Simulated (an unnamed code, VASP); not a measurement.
SnO: VASP beside the unnamed code

Contents of INCAR:

```
SYSTEM = SnO
ALGO = Normal
DIPOL = 0.5 0.5 0.403
EDIFF = 1E-6
ENCUT = 520
GGA = PE
IDIPOL = 3
ISIF = 2
ISMEAR = 0
IVDW = 12
LASPH = .TRUE.
LCHARG = .FALSE.
LDIPOL = .TRUE.
LREAL = .FALSE.
LWAVE = .FALSE.
NBANDS = 50
NELM = 80
PREC = Accurate
SIGMA = 0.05
```

File KPOINTS:

```
k-points
0
G
  7 7 1
  0 0 0
```

Contents of POSCAR:

```
SnO
1.0
    3.8201635894      0.0000000000      0.0000000000
    0.0000000000      3.8201635894      0.0000000000
    0.0000000000      0.0000000000     22.2260803631
Sn O
4 4
Direct
    0.7500000000      0.2500000000      0.2024648488
    0.2500000000      0.7500000000      0.3087831984
    0.5000000000      1.0000000000      0.4977503906
    0.0000000000      1.5000000000      0.6040687401
    0.2500000000      0.2500000000      0.2556240236
    0.7500000000      0.7500000000      0.2556240236
    0.0000000000      1.0000000000      0.5509095654
    0.5000000000      1.5000000000      0.5509095654
```

Input for the unnamed code:

```yaml
crystal:
  lattice:
    - [3.8201635894, 0.0, 0.0]
    - [0.0, 3.8201635894, 0.0]
    - [0.0, 0.0, 22.2260803631]
  atoms:
    - { symbol: Sn, position: [0.75, 0.25, 0.2024648488] }
    - { symbol: O, position: [0.25, 0.25, 0.2556240236] }
    - { symbol: O, position: [0.75, 0.75, 0.2556240236] }
    - { symbol: Sn, position: [0.25, 0.75, 0.3087831984] }
    - { symbol: Sn, position: [0.5, 1.0, 0.4977503906] }
    - { symbol: O, position: [0.0, 1.0, 0.5509095654] }
    - { symbol: O, position: [0.5, 1.5, 0.5509095654] }
    - { symbol: Sn, position: [0.0, 1.5, 0.6040687401] }
basis:
  ecutwfc: 420
kpoints:
  mp_grid: { grid: [7, 7, 1] }
hamiltonian:
  xc: pbe
  pseudopotentials: { kind: paw, paw: { folder: soft_1 } }
  dispersion: d3bj
scf:
  occupations: { method: gaussian, width: 0.05 }
output:
  forces: true
  eigenvalues: true
efield:
  axis: 3
  dipole_correction: true
  ramp_width: 0.04
```

Alike in both runs: task single point; functional PBE; dispersion D3(BJ); k mesh 7 × 7 × 1; occupations gaussian, width 0.05 eV; no spin polarisation.

|  | VASP | unnamed code |
| --- | --- | --- |
| version | VASP 6.6.1 | unnamed code |
| potentials or method | VASP PAW PBE potentials, release 64 (Sn_d, O) | scalar-relativistic, plane waves, PAW |
| plane-wave cutoff (eV) | 520 | 420 |
| valence electrons in the cell | 80 | 80 |

|  | VASP | unnamed code | unnamed code less VASP |
| --- | --- | --- | --- |
| gap on the k mesh at the Fermi level (eV) | 2.54 | 2.58 | +0.045 |
| least direct gap on the mesh (eV) | 2.57 | 2.61 | +0.043 |
| rms of the force components (eV/Å) | 0.045 | 0.015 | -0.0297 |

Time and hardware:

|  | VASP | unnamed code |
| --- | --- | --- |
| wall time | not given | 12 s |
| run on | 1 core | 2 threads |
| processor | AMD EPYC 9R45 (Zen 5) | AMD EPYC 7R43 (Zen 3) |
| launch command | `mpirun -np 1 vasp_std > vasp.out` | `dft run input.yaml --threads 2 --pin off --max-ram 6144MiB --backend cpu --events-out ev --progress --plain --runs-dir out` |

Each run was timed once on a host shared with other jobs, which can slow it. A run may also have computed things that aren't shown. The unnamed code was a development build. These times show the scale of the cost.
